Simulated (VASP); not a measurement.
# SiC (Imm2) in VASP: notebook

SiC is run at these levels: r2SCAN; tasks: single point.

All numbers are computed with VASP 6.6.1; they aren't measurements. Logs are shortened: lines on timing, memory, paths and dates and some standing lists are left out, and cuts for length are marked.

## (1) The cell of the first run

It takes space group Imm2 (No. 44, orthorhombic). The conventional cell has a = 2.982 Å, b = 3.167 Å, c = 4.348 Å, α = 90.00°, β = 90.00°, γ = 90.00°. Si (site symmetry mm2) has 4 C at 1.85 to 1.92 Å within 2.4 Å. Within 2.4 Å of C (site symmetry mm2) lie 4 Si at 1.85 to 1.92 Å.

## (2) Single point, r2SCAN (strain -0.0600 x Voigt [0, 0, 0, 0, 1, 0])

Contents of POSCAR:

```
SiC
1.0
   -0.0652200000      2.1740000000      2.1740000000
    2.1087800000      0.0000000000      2.1087800000
    2.1740000000      2.1740000000     -0.0652200000
Si C
1 1
Direct
    0.0000000000      0.0000000000      0.0000000000
    0.7500000000      0.7500000000      0.7500000000
```

Contents of INCAR.step1:

```
PREC = Accurate
ENCUT = 520
ISMEAR = 0
SIGMA = 0.05
LREAL = F
LASPH = T
NELM = 100
NBANDS = 11
GGA = PE
ALGO = Normal
EDIFF = 1E-4
LWAVE = T
LCHARG = F
```

Contents of INCAR.step2:

```
PREC = Accurate
ENCUT = 520
EDIFF = 1E-6
ISMEAR = 0
SIGMA = 0.05
LREAL = F
LASPH = T
NELM = 100
ALGO = Normal
ISIF = 2
LWAVE = F
LCHARG = F
METAGGA = R2SCAN
LMIXTAU = T
NBANDS = 11
ISTART = 1
```

Contents of KPOINTS:

```
regular mesh
0
Gamma
  12 12 12
```

Potentials or basis: VASP PAW PBE potentials, release 64 (Si, C).

Run with:

```bash
cat potpaw_PBE.64/Si/POTCAR potpaw_PBE.64/C/POTCAR > POTCAR
cp INCAR.step1 INCAR
mpirun -np 1 vasp_std > vasp.out
cp INCAR.step2 INCAR
mpirun -np 1 vasp_std > vasp.out
```

OUTCAR:

```text
PREC = Accurate
   ENCUT = 520
   EDIFF = 1E-6
   ISMEAR = 0
   LREAL = F
   LASPH = T
   NELM = 100
   ISIF = 2
   METAGGA = R2SCAN
   ISTART = 1

 ion  position               nearest neighbor table
   1  0.000  0.000  0.000-   2 1.85   2 1.85   2 1.92   2 1.92
   2  0.750  0.750  0.750-   1 1.85   1 1.85   1 1.92   1 1.92

  LATTYP: Found a body centered orthorhombic cell.
 ALAT       =     2.9822652761
 B/A-ratio  =     1.0618556701
 C/A-ratio  =     1.4579521262

  Lattice vectors:

 A1 = (   2.1740000000,  -2.1740000000,  -0.0652200000)
 A2 = (  -2.1740000000,  -2.1740000000,   0.0652200000)
 A3 = (   0.0652200000,   2.1740000000,  -2.1740000000)

Analysis of symmetry for initial positions (statically):
=====================================================================
 Subroutine PRICEL returns:
 Original cell was already a primitive cell.

 Routine SETGRP: Setting up the symmetry group for a
 body centered orthorhombic supercell.

 Subroutine GETGRP returns: Found  4 space group operations
 (whereof  4 operations were pure point group operations)
 out of a pool of  8 trial point group operations.

The static configuration has the point symmetry C_2v.

Analysis of symmetry for dynamics (positions and initial velocities):
=====================================================================
 Subroutine PRICEL returns:
 Original cell was already a primitive cell.

 Routine SETGRP: Setting up the symmetry group for a
 body centered orthorhombic supercell.

 Subroutine GETGRP returns: Found  4 space group operations
 (whereof  4 operations were pure point group operations)
 out of a pool of  8 trial point group operations.

The dynamic configuration has the point symmetry C_2v.

 Subroutine INISYM returns: Found  4 space group operations
 (whereof  4 operations are pure point group operations),
 and found     1 'primitive' translations

----------------------------------------------------------------------------------------

                                     Primitive cell

  volume of cell :      20.5314

  direct lattice vectors                    reciprocal lattice vectors
    -0.065220000  2.174000000  2.174000000    -0.223292039  0.229990800  0.223292039
     2.108780000  0.000000000  2.108780000     0.237103918 -0.229990800  0.237103918
     2.174000000  2.174000000 -0.065220000     0.223292039  0.229990800 -0.223292039

  length of vectors
     3.075191969  2.982265276  3.075191969     0.390658979  0.406610752  0.390658979

  position of ions in fractional coordinates (direct lattice)
     0.000000000  0.000000000  0.000000000
     0.750000000  0.750000000  0.750000000

  ion indices of the primitive-cell ions
   primitive index   ion index
                 1           1
                 2           2

----------------------------------------------------------------------------------------

 KPOINTS: regular mesh

Automatic generation of k-mesh.
 Grid dimensions read from file:
 generate k-points for:   12   12   12

 Generating k-lattice:

  Cartesian coordinates                     Fractional coordinates (reciprocal lattice)
    -0.018607670  0.019165900  0.018607670     0.083333333  0.000000000  0.000000000
     0.019758660 -0.019165900  0.019758660    -0.000000000  0.083333333 -0.000000000
     0.018607670  0.019165900 -0.018607670     0.000000000  0.000000000  0.083333333

  Length of vectors
     0.032554915  0.033884229  0.032554915

  Shift w.r.t. Gamma in fractional coordinates (k-lattice)
     0.000000000  0.000000000  0.000000000

 Subroutine IBZKPT returns following result:
 ===========================================

 Found    280 irreducible k-points:

 Following reciprocal coordinates:
            Coordinates               Weight
  0.000000  0.000000  0.000000      1.000000
  0.083333  0.000000  0.000000      4.000000
  0.166667  0.000000 -0.000000      4.000000
  0.250000  0.000000  0.000000      4.000000
  0.333333  0.000000  0.000000      4.000000
  0.416667  0.000000  0.000000      4.000000
[... 16 lines left out ...]
  0.250000  0.166667  0.000000      8.000000
  0.333333  0.166667 -0.000000      8.000000
 [... further k-points ...]
   k-points           NKPTS =    280   k-points in BZ     NKDIM =    280   number of bands    NBANDS=     11
   number of dos      NEDOS =    301   number of ions     NIONS =      2
   total plane-waves  NPLWV =  13824
   dimension x,y,z NGX =    24 NGY =   24 NGZ =   24
   dimension x,y,z NGXF=    48 NGYF=   48 NGZF=   48
   ions per type =               1   1
   NGX,Y,Z   is equivalent  to a cutoff of  12.97, 13.38, 12.97 a.u.
   NGXF,Y,Z  is equivalent  to a cutoff of  25.95, 26.76, 25.95 a.u.
 SYSTEM =  unknown system
   PREC   = accura    normal or accurate (medium, high low for compatibility)
   ISTART =      1    job   : 0-new  1-cont  2-samecut
   ICHARG =      0    charge: 1-file 2-atom 10-const
   ISPIN  =      1    spin polarized calculation?
   LNONCOLLINEAR =      F non collinear calculations
   LSORBIT =      F    spin-orbit coupling
   LASPH  =      T    aspherical Exc in radial PAW
   ENCUT  =  520.0 eV  38.22 Ry    6.18 a.u.   5.72  5.55  5.72*2*pi/ulx,y,z
   NELM   =    100;   NELMIN=  2; NELMDL=  0     # of ELM steps
   EDIFF  = 0.1E-05   stopping-criterion for ELM
   LREAL  =      F    real-space projection
[... 7 lines left out ...]
   TEBEG  =    0.0;   TEEND  =   0.0 temperature during run
   PSTRESS=    0.0 pullay stress
   NELECT =       8.0000    total number of electrons
   NUPDOWN=      -1.0000    fix difference up-down
   EMIN   =  10.00;   EMAX   =-10.00  energy-range for DOS
   EFERMI =   0.00;   METHOD = LEGACY
   ISMEAR =     0;   SIGMA  =   0.05  broadening in eV -4-tet -1-fermi 0-gaus
   EFERMI_NEDOS =   21; number of points for ismear=-14 and -15
   IALGO  =     38    algorithm
   IMIX   =      4    mixing-type and parameters
     AMIX     =   0.40;   BMIX     =  1.00
     AMIX_MAG =   1.60;   BMIX_MAG =  1.00
  volume/ion in A,a.u.               =      10.27        69.28
  Fermi-wavevector in a.u.,A,eV,Ry     =   1.195728  2.259598 19.453131  1.429765
  Thomas-Fermi vector in A             =   2.331686
   LORBIT       =      0    0 simple, 1 ext, 2 COOP (PROOUT), +10 PAW based schemes
   METAGGA = R2SCAN    functional components
   LHFCALC =     F    Hartree Fock is set to
   AEXX    =    0.0000 exact exchange contribution
   IVDW    =     0    specifies the selected vdW correction
   LEPSILON=     F    determine dielectric tensor
   LRPA    =     F    only Hartree local field effects (RPA)
 non-spin polarized calculation
 Gauss-broadening in eV      SIGMA  =   0.05
  energy-cutoff  :      520.00
  volume of cell :       20.53
 maximum number of plane-waves:       566
   NGX = 11   NGY = 11   NGZ = 11

 number of electron       8.0000000 magnetization

 Free energy of the ion-electron system (eV)
  ---------------------------------------------------
  ext. energy  EPLUGINS =         0.00000000
  ---------------------------------------------------
  free energy    TOTEN  =       -19.25947080 eV

  energy without entropy =      -19.25947080  energy(sigma->0) =      -19.25947080

 E-fermi :   8.5700     XC(G=0): -11.9683

 val. band max:        8.2596664893   @ k =   0.0000   0.0000   0.0000
 cond. band min:       9.6493350966   @ k =   0.5000   0.0000   0.5000
 fundamental gap:      1.3896686072
 Fermi energy:         8.5700483492

 k-point     1 :       0.0000    0.0000    0.0000
  band No.  band energies     occupation
      1      -8.1805      2.00000
      2       7.8991      2.00000
      3       8.0343      2.00000
      4       8.2597      2.00000
      5      14.3571      0.00000
      6      15.2735      0.00000
      7      16.6549      0.00000
      8      16.7287      0.00000
      9      23.3188      0.00000
     10      23.3940      0.00000
     11      25.9036      0.00000

 k-point     2 :       0.0833    0.0000    0.0000
  band No.  band energies     occupation
      1      -8.0456      2.00000
      2       7.1282      2.00000
      3       7.9157      2.00000
      4       8.1677      2.00000
      5      14.7974      0.00000
      6      15.5419      0.00000
      7      16.6820      0.00000
      8      16.8845      0.00000
      9      22.5809      0.00000
     10      22.8381      0.00000
     11      25.7456      0.00000

 k-point     3 :       0.1667    0.0000   -0.0000
  band No.  band energies     occupation
      1      -7.6454      2.00000
      2       5.3636      2.00000
      3       7.7143      2.00000
      4       7.9359      2.00000
      5      15.0605      0.00000
      6      16.2544      0.00000
      7      17.1463      0.00000
      8      17.1663      0.00000
      9      21.7422      0.00000
     10      22.2546      0.00000
     11      24.9906      0.00000

 k-point     4 :       0.2500    0.0000    0.0000
  band No.  band energies     occupation
      1      -6.9978      2.00000
      2       3.3593      2.00000
      3       7.4800      2.00000
      4       7.6560      2.00000
      5      14.9249      0.00000
      6      16.4492      0.00000
      7      17.1823      0.00000
      8      18.1698      0.00000
      9      21.7917      0.00000
     10      22.5699      0.00000
     11      24.4755      0.00000
[... 239 lines left out ...]
 k-point    22 :       0.1667    0.1667   -0.0000
  band No.  band energies     occupation
      1      -7.4296      2.00000
      2       6.1755      2.00000
      3       6.8899      2.00000
      4       6.9380      2.00000
      5      14.1795      0.00000
      6      15.7564      0.00000
      7      17.8429      0.00000
      8      18.1347      0.00000
      9      19.7971      0.00000
     10      24.1708      0.00000
     11      27.6872      0.00000

 k-point    23 :       0.2500    0.1667    0.0000
  band No.  band energies     occupation
      1      -6.9583      2.00000
      2       4.7601      2.00000
      3       6.5038      2.00000
      4       6.6662      2.00000
      5      13.8502      0.00000
      6      15.9475      0.00000
      7      18.3470      0.00000
      8      18.6638      0.00000
      9      20.2007      0.00000
     10      24.5100      0.00000
     11      27.9051      0.00000

 k-point    24 :       0.3333    0.1667   -0.0000
  band No.  band energies     occupation
      1      -6.2548      2.00000
      2       2.9927      2.00000
      3       6.1828      2.00000
      4       6.3349      2.00000
      5      13.6849      0.00000
      6      16.3982      0.00000
      7      18.3769      0.00000
      8      18.7382      0.00000
      9      21.4452      0.00000
     10      25.1630      0.00000
     11      27.4106      0.00000

 [... further k-points ...]

------------------------ aborting loop because EDIFF is reached ----------------------------------------

  FORCE on cell =-STRESS in cart. coord.  units (eV):
  Direction    XX          YY          ZZ          XY          YZ          ZX
  --------------------------------------------------------------------------------------
  -------------------------------------------------------------------------------------
  Total        0.3204232      0.2106823      0.3204232     -0.0000000      0.0000000      2.2365550
  in kB       25.0044332     16.4407261     25.0044332     -0.0000000      0.0000000    174.5310077
  external PRESSURE =      22.1498642 kB  Pullay stress =       0.0000000 kB

 VOLUME and BASIS-vectors are now :
 -----------------------------------------------------------------------------
  energy-cutoff  :      520.00
  volume of cell :       20.53
      direct lattice vectors                 reciprocal lattice vectors
    -0.065220000  2.174000000  2.174000000    -0.223292039  0.229990800  0.223292039
     2.108780000  0.000000000  2.108780000     0.237103918 -0.229990800  0.237103918
     2.174000000  2.174000000 -0.065220000     0.223292039  0.229990800 -0.223292039

 POSITION                                       TOTAL-FORCE (eV/Angst)
 -----------------------------------------------------------------------------------
      0.00000      0.00000      0.00000         0.000000      0.479566      0.000000
      3.16317      3.26100      3.16317         0.000000     -0.479566     -0.000000
 -----------------------------------------------------------------------------------
    total drift:                                0.000001     -0.000020      0.000001

  FREE ENERGIE OF THE ION-ELECTRON SYSTEM (eV)
  ---------------------------------------------------
  free  energy   TOTEN  =       -19.2594708011 eV

  energy  without entropy=      -19.2594708011  energy(sigma->0) =      -19.25947080
```

It took 7.2 min on 1 thread of AMD EPYC 7R43 (Zen 3), shared host; peak memory 0.14 GiB.

Results:

* Free energy: -19.2595 eV
* Pressure: 2.2 GPa
* Largest force: 0.480 eV/Å
* Band gap on the k mesh: 1.39 eV (least direct gap 4.43 eV)

Forces on the atoms (eV/Å):
```
Si   0.000  0.480  0.000
C    0.000 -0.480  0.000
```

Stress tensor (GPa, compression positive):
```
 2.50  0.00 17.45
 0.00  1.64  0.00
17.45  0.00  2.50
```

Levels at points of the mesh, in eV from the valence-band top:
```csv
k point,band 1,band 2,band 3,band 4,band 5,band 6,band 7,band 8,band 9
"(0.00, 0.00, 0.00)",-16.44,-0.36,-0.23,0.00,6.10,7.01,8.40,8.47,15.06
"(0.50, 0.00, 0.00)",-13.02,-9.10,-1.16,-1.07,6.23,7.60,8.23,10.96,16.93
"(0.00, 0.50, 0.00)",-12.55,-8.99,-1.47,-1.47,5.39,7.03,7.68,10.66,17.22
"(0.50, 0.50, 0.00)",-11.31,-8.26,-3.53,-3.53,1.53,4.67,14.55,14.97,16.27
"(0.50, 0.00, 0.50)",-11.35,-8.27,-4.01,-3.04,1.39,4.87,14.96,15.17,15.87
```

Caveat: the cell differs from its parent crystal (strain -0.0600 x Voigt [0, 0, 0, 0, 1, 0]); the PAW data sets were made with another functional, which shifts forces and pressure a little. A k mesh can miss the band edges.

## (3) Single point, r2SCAN (strain +0.0450 x Voigt [0, 0, 0, 0, 1, 0])

Contents of POSCAR:

```
SiC
1.0
    0.0489150000      2.1740000000      2.1740000000
    2.2229150000      0.0000000000      2.2229150000
    2.1740000000      2.1740000000      0.0489150000
Si C
1 1
Direct
    0.0000000000      0.0000000000      0.0000000000
    0.7500000000      0.7500000000      0.7500000000
```

Contents of INCAR.step1:

```
ALGO = Normal ; EDIFF = 1E-4
ENCUT = 520 ; GGA = PE
ISMEAR = 0 ; LASPH = T
LCHARG = F ; LREAL = F
LWAVE = T ; NBANDS = 11
NELM = 100 ; PREC = Accurate
SIGMA = 0.05
```

Contents of INCAR.step2:

```
ALGO = Normal ; EDIFF = 1E-6
ENCUT = 520 ; ISIF = 2
ISMEAR = 0 ; ISTART = 1
LASPH = T ; LCHARG = F
LMIXTAU = T ; LREAL = F
LWAVE = F ; METAGGA = R2SCAN
NBANDS = 11 ; NELM = 100
PREC = Accurate ; SIGMA = 0.05
```

Contents of KPOINTS:

```
k-points
0
Gamma
  12 12 12
```

Potentials or basis: VASP PAW PBE potentials, release 64 (Si, C).

Run with:

```bash
cat potpaw_PBE.64/Si/POTCAR potpaw_PBE.64/C/POTCAR > POTCAR
cp INCAR.step1 INCAR
mpirun -np 1 vasp_std > vasp.out
cp INCAR.step2 INCAR
mpirun -np 1 vasp_std > vasp.out
```

OUTCAR:

```text
EDIFF = 1E-6
   ENCUT = 520
   ISIF = 2
   ISMEAR = 0
   ISTART = 1
   LASPH = T
   LREAL = F
   METAGGA = R2SCAN
   NELM = 100
   PREC = Accurate

 ion  position               nearest neighbor table
   1  0.000  0.000  0.000-   2 1.85   2 1.85   2 1.91   2 1.91
   2  0.750  0.750  0.750-   1 1.85   1 1.85   1 1.91   1 1.91

  LATTYP: Found a body centered orthorhombic cell.
 ALAT       =     3.0053240282
 B/A-ratio  =     1.0460358056
 C/A-ratio  =     1.4467657927

  Lattice vectors:

[... 522 lines left out ...]

------------------------ aborting loop because EDIFF is reached ----------------------------------------

  FORCE on cell =-STRESS in cart. coord.  units (eV):
  Direction    XX          YY          ZZ          XY          YZ          ZX
  --------------------------------------------------------------------------------------
  -------------------------------------------------------------------------------------
  Total        0.2445087      0.1827189      0.2445087     -0.0000000      0.0000000     -1.6751444
  in kB       19.0728759     14.2529716     19.0728759     -0.0000000      0.0000000   -130.6694713
  external PRESSURE =      17.4662412 kB  Pullay stress =       0.0000000 kB

 VOLUME and BASIS-vectors are now :
 -----------------------------------------------------------------------------
  energy-cutoff  :      520.00
  volume of cell :       20.54
      direct lattice vectors                 reciprocal lattice vectors
     0.048915000  2.174000000  2.174000000    -0.235284706  0.229990800  0.235284706
     2.222915000  0.000000000  2.222915000     0.224929878 -0.229990800  0.224929878
     2.174000000  2.174000000  0.048915000     0.235284706  0.229990800 -0.235284706

 POSITION                                       TOTAL-FORCE (eV/Angst)
 -----------------------------------------------------------------------------------
      0.00000      0.00000      0.00000         0.000000     -0.357750      0.000000
      3.33437      3.26100      3.33437        -0.000000      0.357750     -0.000000
 -----------------------------------------------------------------------------------
    total drift:                                0.000000     -0.000243      0.000000

  FREE ENERGIE OF THE ION-ELECTRON SYSTEM (eV)
  ---------------------------------------------------
  free  energy   TOTEN  =       -19.2889261426 eV

  energy  without entropy=      -19.2889261426  energy(sigma->0) =      -19.28892614
```

OSZICAR.step1:

```text
N       E                     dE             d eps       ncg     rms          rms(c)
DAV:   1     0.331535919731E+01    0.33154E+01   -0.39730E+03  6472   0.613E+02
DAV:   2    -0.163057339506E+02   -0.19621E+02   -0.18599E+02  7827   0.109E+02
DAV:   3    -0.169043670110E+02   -0.59863E+00   -0.59738E+00  7562   0.157E+01
DAV:   4    -0.169066662310E+02   -0.22992E-02   -0.22991E-02  7105   0.124E+00
DAV:   5    -0.169066764146E+02   -0.10184E-04   -0.10183E-04  7558   0.765E-02    0.891E+00
DAV:   6    -0.150782527462E+02    0.18284E+01   -0.65415E+00  6910   0.115E+01    0.395E+00
DAV:   7    -0.150252609617E+02    0.52992E-01   -0.39753E-01  7447   0.361E+00    0.180E+00
DAV:   8    -0.150173215350E+02    0.79394E-02   -0.21223E-02  7012   0.968E-01    0.175E-01
DAV:   9    -0.150174320670E+02   -0.11053E-03   -0.17189E-03  7604   0.242E-01    0.113E-01
DAV:  10    -0.150175355045E+02   -0.10344E-03   -0.23670E-04  6758   0.953E-02    0.290E-02
DAV:  11    -0.150175405628E+02   -0.50583E-05   -0.35061E-05  3629   0.336E-02
   1 F= -.15017541E+02 E0= -.15017541E+02  d E =-.237179E-12
```

It took 5.8 min on 1 thread of AMD EPYC 7R43 (Zen 3), shared host; peak memory 0.15 GiB.

What came out:

```
Free energy            : -19.2889 eV
Pressure               : 1.7 GPa
Largest force          : 0.358 eV/Å
Band gap on the k mesh : 1.50 eV (least direct gap 4.61 eV)
```

Forces on the atoms (eV/Å):
```
Si   0.000 -0.358  0.000
C    0.000  0.358  0.000
```

Stress tensor (GPa, compression positive):
```
  1.91   0.00 -13.07
  0.00   1.43   0.00
-13.07   0.00   1.91
```

Levels at points of the mesh, in eV from the valence-band top:
```
           k point  band 1  band 2  band 3  band 4  band 5  band 6  band 7  band 8  band 9
(0.00, 0.00, 0.00)  -16.38   -0.27   -0.16    0.00    6.36    7.23    8.21    8.32   15.11
(0.50, 0.00, 0.00)  -12.55   -8.96   -1.38   -1.37    5.56    7.21    7.71   10.74   17.31
(0.00, 0.50, 0.00)  -12.91   -9.04   -1.14   -1.08    6.21    7.63    8.12   10.97   17.12
(0.50, 0.50, 0.00)  -11.26   -8.21   -3.48   -3.48    1.58    4.71   14.77   15.05   16.19
(0.50, 0.00, 0.50)  -11.28   -8.21   -3.84   -3.11    1.50    4.83   15.02   15.18   15.94
```

Caveat: the cell differs from its parent crystal (strain +0.0450 x Voigt [0, 0, 0, 0, 1, 0]); the PAW data sets were made with another functional, which shifts forces and pressure a little.

(Part 1 of 2 ends here.)
